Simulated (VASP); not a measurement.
Set up this calculation in VASP 6.6.1, as the native input.

```yaml
Task: relaxation of cell and atoms
Functional: PBE
Potentials_or_basis: VASP PAW PBE potentials, release 64 (Al, Pt)
Cutoff: 500 eV
k_mesh: 6 × 6 × 6
Occupations: gaussian, width 0.1 eV
Spin: no spin polarisation
Dipole_correction: no
Further_INCAR_settings: ALGO = Normal; EDIFF = 1e-07; IBRION = 2; EDIFFG = -0.04; NSW = 90; ISIF = 3
```

The structure of AlPt lies in POSCAR:

```
AlPt
1.0
    0.0000000000      2.4852825700      2.4852825700
    2.4852825700      0.0000000000      2.4852825700
    2.4852825700      2.4852825700      0.0000000000
Al Pt
1 1
Direct
    0.5000000000      0.5000000000      0.5000000000
    0.0000000000      0.0000000000      0.0000000000
```

The cell was generated, and may not be a known phase.

One way to write it, as run:

INCAR

```
  PREC = Accurate
  ENCUT = 500
  EDIFF = 1E-7
  ISMEAR = 0
  SIGMA = 0.1
  LREAL = F
  LASPH = T
  NELM = 120
  ALGO = Normal
  ISIF = 3
  LWAVE = F
  LCHARG = F
  GGA = PE
  IBRION = 2
  NSW = 90
  EDIFFG = -0.04
  GGA_COMPAT = F
  NELMIN = 4
```

KPOINTS

```
Automatic mesh
0
Gamma
  6 6 6
```

Potentials or basis: VASP PAW PBE potentials, release 64 (Al, Pt).

Run with:

```console
$ cat potpaw_PBE.64/Al/POTCAR potpaw_PBE.64/Pt/POTCAR > POTCAR
$ mpirun -np 1 vasp_std > vasp.out
```

It gave:

```json
{
  "Relaxed volume": "16.93 Å³/atom",
  "Relaxed cell": "a = 3.631 Å, b = 3.631 Å, c = 3.631 Å, α = 60.00°, β = 60.00°, γ = 60.00°",
  "Space group after relaxing (to 0.1 Å)": "Fm-3m (No. 225)",
  "Energy gained by relaxing": "71.5 meV/atom",
  "Ionic steps": "3",
  "Pressure after relaxing": "-0.3 GPa",
  "Band gap on the k mesh": "zero (an odd number of electrons rules out a gap without spin polarisation)"
}
```

Caveat: the k points lie up to 0.35 Å⁻¹ apart in the final cell, too coarse for converged energies and pressures of a metal; spin-orbit coupling is left out, which moves the levels of the heavy elements.

It took 32 s on 1 thread of Intel Xeon 8259CL, with other jobs on the host, peak memory 0.16 GiB.
